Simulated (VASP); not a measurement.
# Fe3Ge2 (P6mm) in VASP: a series of runs

Fe3Ge2 is run at these levels: PBE; tasks: single point.

Everything below comes from runs of VASP 6.6.1. Logs are shortened: lines on timing, memory, paths and dates and some standing lists are left out, and cuts for length are marked.

### 1 The cell of the first run

The structure is hexagonal, space group P6mm (No. 183). The conventional cell has a = 3.465 Å, b = 3.465 Å, c = 7.259 Å, α = 90.00°, β = 90.00°, γ = 120.00°. Fe (site symmetry 3m) has 6 Fe at 2.00 to 2.50 Å within 2.7 Å. Fe (site symmetry 6mm) has 6 Fe at 2.50 Å and 6 Ge at 3.08 Å within 3.3 Å. Within 2.7 Å of Ge (site symmetry 3m) lie 3 Ge at 2.00 Å.

The cell was built from a structure type or drawn by symmetry, and may not be a known phase.

### 2 Single point, PBE, collinear spin, ferromagnetic start

Input file INCAR:

```
PREC     = Accurate       # precision mode
ENCUT    = 600            # plane-wave cutoff, eV
EDIFF    = 1E-6           # SCF threshold, eV
ISMEAR   = 0              # smearing method
SIGMA    = 0.1            # smearing width, eV
LREAL    = False          # projectors in reciprocal space
LASPH    = True           # aspherical terms in the spheres
NELM     = 200            # most SCF steps
ALGO     = Normal         # electronic algorithm
ISIF     = 2              # what is computed and relaxed
LWAVE    = False          # write WAVECAR
LCHARG   = False          # write CHGCAR
ISPIN    = 2              # spin polarisation
MAGMOM   = 4 4 4 0 0      # initial moments
LORBIT   = 11             # projections on sites
LMAXMIX  = 4              # l up to which the mixer works
GGA      = PE             # functional
NBANDS   = 38             # bands
GGA_COMPAT= False
```

Input file KPOINTS:

```
Automatic mesh
0
Gamma
  6 6 4
```

Input file POSCAR:

```
Fe3Ge2
1.0
    3.4648222100      0.0000000000      0.0000000000
   -1.7324111000      3.0006240500      0.0000000000
    0.0000000000      0.0000000000      7.2591333400
Fe Ge
3 2
Direct
    0.3333333300      0.6666666700      0.9313336200
    0.6666666700      0.3333333300      0.9313336200
    0.0000000000      0.0000000000      0.1368891200
    0.3333333300      0.6666666700      0.4597541900
    0.6666666700      0.3333333300      0.4597541900
```

Potentials or basis: VASP PAW PBE potentials, release 64 (Fe, Ge_d).

The run is started by

```
$ cat potpaw_PBE.64/Fe/POTCAR potpaw_PBE.64/Ge_d/POTCAR > POTCAR
$ mpirun -np 1 vasp_std > vasp.out
```

OUTCAR:

```text
PREC = Accurate
   ENCUT = 600
   EDIFF = 1E-6
   ISMEAR = 0
   LREAL = False
   LASPH = True
   NELM = 200
   ISIF = 2
   ISPIN = 2
   LORBIT = 11
   GGA = PE

 ion  position               nearest neighbor table
   1  0.333  0.667  0.931-   2 2.00   2 2.00   2 2.00   3 2.50   3 2.50   3 2.50
   2  0.667  0.333  0.931-   1 2.00   1 2.00   1 2.00   3 2.50   3 2.50   3 2.50
   3  0.000  0.000  0.137-   1 2.50   2 2.50   1 2.50   2 2.50   2 2.50   1 2.50
   4  0.333  0.667  0.460-   5 2.00   5 2.00   5 2.00
   5  0.667  0.333  0.460-   4 2.00   4 2.00   4 2.00

  LATTYP: Found a hexagonal cell.
 ALAT       =     3.4648222100
 C/A-ratio  =     2.0950954768

  Lattice vectors:

 A1 = (   3.4648222100,   0.0000000000,   0.0000000000)
 A2 = (  -1.7324111000,   3.0006240500,   0.0000000000)
 A3 = (   0.0000000000,   0.0000000000,   7.2591333400)

Analysis of symmetry for initial positions (statically):
=====================================================================
 Subroutine PRICEL returns:
 Original cell was already a primitive cell.

 Routine SETGRP: Setting up the symmetry group for a
 hexagonal supercell.

 Subroutine GETGRP returns: Found 12 space group operations
 (whereof 12 operations were pure point group operations)
 out of a pool of 24 trial point group operations.

The static configuration has the point symmetry C_6v.

Analysis of symmetry for dynamics (positions and initial velocities):
=====================================================================
 Subroutine PRICEL returns:
 Original cell was already a primitive cell.

 Routine SETGRP: Setting up the symmetry group for a
 hexagonal supercell.

 Subroutine GETGRP returns: Found 12 space group operations
 (whereof 12 operations were pure point group operations)
 out of a pool of 24 trial point group operations.

The dynamic configuration has the point symmetry C_6v.

Analysis of structural, dynamic, and magnetic symmetry:
=====================================================================
 Subroutine PRICEL returns:
 Original cell was already a primitive cell.

 Routine SETGRP: Setting up the symmetry group for a
 hexagonal supercell.

 Subroutine GETGRP returns: Found 12 space group operations
 (whereof 12 operations were pure point group operations)
 out of a pool of 24 trial point group operations.

The overall configuration has the point symmetry C_6v.

 Subroutine INISYM returns: Found 12 space group operations
 (whereof 12 operations are pure point group operations),
 and found     1 'primitive' translations

----------------------------------------------------------------------------------------

                                     Primitive cell

  volume of cell :      75.4705

  direct lattice vectors                    reciprocal lattice vectors
     3.464822210  0.000000000  0.000000000     0.288615098  0.166632004  0.000000000
    -1.732411100  3.000624050  0.000000000     0.000000000  0.333264009  0.000000000
     0.000000000  0.000000000  7.259133340     0.000000000  0.000000000  0.137757492

  length of vectors
     3.464822210  3.464822205  7.259133340     0.333264008  0.333264009  0.137757492

  position of ions in fractional coordinates (direct lattice)
     0.333333330  0.666666670  0.931333620
     0.666666670  0.333333330  0.931333620
     0.000000000  0.000000000  0.136889120
     0.333333330  0.666666670  0.459754190
     0.666666670  0.333333330  0.459754190

  ion indices of the primitive-cell ions
   primitive index   ion index
                 1           1
                 2           2
                 3           3
                 4           4
                 5           5

----------------------------------------------------------------------------------------

 KPOINTS: Automatic mesh

Automatic generation of k-mesh.
 Grid dimensions read from file:
 generate k-points for:    6    6    4

 Generating k-lattice:

  Cartesian coordinates                     Fractional coordinates (reciprocal lattice)
     0.048102516  0.027772001  0.000000000     0.166666667 -0.000000000  0.000000000
     0.000000000  0.055544001  0.000000000     0.000000000  0.166666667  0.000000000
     0.000000000  0.000000000  0.034439373     0.000000000  0.000000000  0.250000000

  Length of vectors
     0.055544001  0.055544001  0.034439373

  Shift w.r.t. Gamma in fractional coordinates (k-lattice)
     0.000000000  0.000000000  0.000000000

 Subroutine IBZKPT returns following result:
 ===========================================

 Found     21 irreducible k-points:

 Following reciprocal coordinates:
            Coordinates               Weight
  0.000000  0.000000  0.000000      1.000000
  0.166667 -0.000000  0.000000      6.000000
  0.333333 -0.000000  0.000000      6.000000
  0.500000 -0.000000  0.000000      3.000000
  0.166667  0.166667  0.000000      6.000000
  0.333333  0.166667  0.000000     12.000000
[... 13 lines left out ...]
  0.333333  0.166667  0.500000     12.000000
  0.333333  0.333333  0.500000      2.000000
   k-points           NKPTS =     21   k-points in BZ     NKDIM =     21   number of bands    NBANDS=     38
   number of dos      NEDOS =    301   number of ions     NIONS =      5
   total plane-waves  NPLWV =  47040
   dimension x,y,z NGX =    28 NGY =   28 NGZ =   60
   dimension x,y,z NGXF=    56 NGYF=   56 NGZF=  120
   ions per type =               3   2
   NGX,Y,Z   is equivalent  to a cutoff of  13.43, 13.43, 13.74 a.u.
   NGXF,Y,Z  is equivalent  to a cutoff of  26.87, 26.87, 27.48 a.u.
 SYSTEM =  unknown system
   PREC   = accura    normal or accurate (medium, high low for compatibility)
   ISTART =      0    job   : 0-new  1-cont  2-samecut
   ICHARG =      2    charge: 1-file 2-atom 10-const
   ISPIN  =      2    spin polarized calculation?
   LNONCOLLINEAR =      F non collinear calculations
   LSORBIT =      F    spin-orbit coupling
   LASPH  =      T    aspherical Exc in radial PAW
   ENCUT  =  600.0 eV  44.10 Ry    6.64 a.u.   6.92  6.92 14.50*2*pi/ulx,y,z
   NELM   =    200;   NELMIN=  2; NELMDL= -5     # of ELM steps
   EDIFF  = 0.1E-05   stopping-criterion for ELM
   LREAL  =      F    real-space projection
   EDIFFG = 0.1E-04   stopping-criterion for IOM
   NSW    =      0    number of steps for IOM
   IBRION =     -1    ionic relax: 0-MD 1-quasi-New 2-CG
   NFREE  =      0    steps in history (QN), initial steepest desc. (CG)
   ISIF   =      2    stress and relaxation
   ISYM   =      2    0-nonsym 1-usesym 2-fastsym
   POTIM  = 0.5000    time-step for ionic-motion
   TEBEG  =    0.0;   TEEND  =   0.0 temperature during run
   PSTRESS=    0.0 pullay stress
   NELECT =      52.0000    total number of electrons
   NUPDOWN=      -1.0000    fix difference up-down
   EMIN   =  10.00;   EMAX   =-10.00  energy-range for DOS
   EFERMI =   0.00;   METHOD = LEGACY
   ISMEAR =     0;   SIGMA  =   0.10  broadening in eV -4-tet -1-fermi 0-gaus
   EFERMI_NEDOS =   21; number of points for ismear=-14 and -15
   IALGO  =     38    algorithm
   IMIX   =      4    mixing-type and parameters
     AMIX     =   0.40;   BMIX     =  1.00
     AMIX_MAG =   1.60;   BMIX_MAG =  1.00
  volume/ion in A,a.u.               =      15.09       101.86
  Fermi-wavevector in a.u.,A,eV,Ry     =   1.445940  2.732430 28.446266  2.090742
  Thomas-Fermi vector in A             =   2.564065
   LORBIT       =     11    0 simple, 1 ext, 2 COOP (PROOUT), +10 PAW based schemes
   GGA     = PE    functional components
   LHFCALC =     F    Hartree Fock is set to
   AEXX    =    0.0000 exact exchange contribution
   IVDW    =     0    specifies the selected vdW correction
   LEPSILON=     F    determine dielectric tensor
   LRPA    =     F    only Hartree local field effects (RPA)
 spin polarized calculation
 Gauss-broadening in eV      SIGMA  =   0.10
  energy-cutoff  :      600.00
  volume of cell :       75.47
 maximum number of plane-waves:      2536
 NGX is ok and might be reduce to    28
   NGX = 13   NGY = 13   NGZ = 29

 number of electron      52.0000000 magnetization      12.0000000

 number of electron      52.0000008 magnetization       3.6584738

 Free energy of the ion-electron system (eV)
  ---------------------------------------------------
  ext. energy  EPLUGINS =         0.00000000
  ---------------------------------------------------
  free energy    TOTEN  =       -24.95163585 eV

  energy without entropy =      -24.92505893  energy(sigma->0) =      -24.93834739

 E-fermi :   6.0149     XC(G=0): -11.5486

 val. band max:        6.0128313761   @ k =   0.3333   0.3333   0.5000
 cond. band min:       6.0160794692   @ k =   0.0000   0.0000   0.5000
 fundamental gap:      0.0032480931
 Fermi energy:         6.0149313693

 spin component 1

 k-point     1 :       0.0000    0.0000    0.0000
  band No.  band energies     occupation
      1     -20.1235      1.00000
      2     -19.9892      1.00000
      3     -19.9892      1.00000
      4     -19.8523      1.00000
      5     -19.8523      1.00000
      6     -19.5575      1.00000
[... 850 lines left out ...]
     37      12.5136      0.00000
     38      14.7678      0.00000
 Fermi energy:         6.0149313693

 spin component 2

 k-point     1 :       0.0000    0.0000    0.0000
  band No.  band energies     occupation
      1     -20.1217      1.00000
      2     -19.9846      1.00000
      3     -19.9846      1.00000
      4     -19.8511      1.00000
      5     -19.8511      1.00000
      6     -19.5544      1.00000
[... 850 lines left out ...]
     37      12.7940      0.00000
     38      14.7964      0.00000

------------------------ aborting loop because EDIFF is reached ----------------------------------------

  FORCE on cell =-STRESS in cart. coord.  units (eV):
  Direction    XX          YY          ZZ          XY          YZ          ZX
  --------------------------------------------------------------------------------------
  -------------------------------------------------------------------------------------
  Total       29.9817739     29.9817738     -0.7736997      0.0000000      0.0000000      0.0000000
  in kB      636.4885456    636.4885441    -16.4250123      0.0000011      0.0000000      0.0000000
  external PRESSURE =     418.8506925 kB  Pullay stress =       0.0000000 kB

 VOLUME and BASIS-vectors are now :
 -----------------------------------------------------------------------------
  energy-cutoff  :      600.00
  volume of cell :       75.47
      direct lattice vectors                 reciprocal lattice vectors
     3.464822210  0.000000000  0.000000000     0.288615098  0.166632004  0.000000000
    -1.732411100  3.000624050  0.000000000     0.000000000  0.333264009  0.000000000
     0.000000000  0.000000000  7.259133340     0.000000000  0.000000000  0.137757492

 POSITION                                       TOTAL-FORCE (eV/Angst)
 -----------------------------------------------------------------------------------
     -0.00000      2.00042      6.76067        -0.000000     -0.000000     -0.440184
      1.73241      1.00021      6.76067         0.000000     -0.000000     -0.440184
      0.00000      0.00000      0.99370        -0.000000     -0.000000      0.560568
     -0.00000      2.00042      3.33742         0.000000      0.000000      0.159900
      1.73241      1.00021      3.33742        -0.000000     -0.000000      0.159900
 -----------------------------------------------------------------------------------
    total drift:                                0.000000      0.000000     -0.001683

  FREE ENERGIE OF THE ION-ELECTRON SYSTEM (eV)
  ---------------------------------------------------
  free  energy   TOTEN  =       -24.9516358524 eV

  energy  without entropy=      -24.9250589285  energy(sigma->0) =      -24.93834739

 total charge

# of ion       s       p       d       tot
------------------------------------------
    1        0.604   0.552   6.543   7.700
    2        0.604   0.552   6.543   7.700
    3        0.426   0.349   6.190   6.965
    4        1.184   1.789  10.150  13.123
    5        1.184   1.789  10.150  13.123
--------------------------------------------------
tot          4.002   5.032  39.576  48.610

 magnetization (x)

# of ion       s       p       d       tot
------------------------------------------
    1       -0.004  -0.010   0.396   0.381
    2       -0.004  -0.010   0.396   0.381
    3        0.027   0.006   2.762   2.795
    4        0.002   0.008  -0.001   0.009
    5        0.002   0.008  -0.001   0.009
--------------------------------------------------
tot          0.021   0.002   3.552   3.576
```

Run time: 2.6 min. Hardware: 1 thread of Intel Xeon Platinum 8488C (Sapphire Rapids), shared host; peak memory 0.3 GiB.

Results:

```
Free energy                                           : -24.9516 eV
Pressure                                              : 41.9 GPa
Largest force                                         : 0.561 eV/Å
Net moment                                            : 3.66 μB per cell
Site moments                                          : Fe +0.38, +2.79 (each value once); Ge +0.01 μB
Valence electrons inside the program's atomic spheres : Fe 7.70, 6.96 (each value once); Ge 13.12
```

Forces in eV/Å, atoms in the order of the input:
```
Fe   0.000  0.000 -0.440
Fe   0.000  0.000 -0.440
Fe   0.000  0.000  0.561
Ge   0.000  0.000  0.160
Ge   0.000  0.000  0.160
```

Caveat: the cell stands under pressure.

(Part 1 of 2 ends here.)
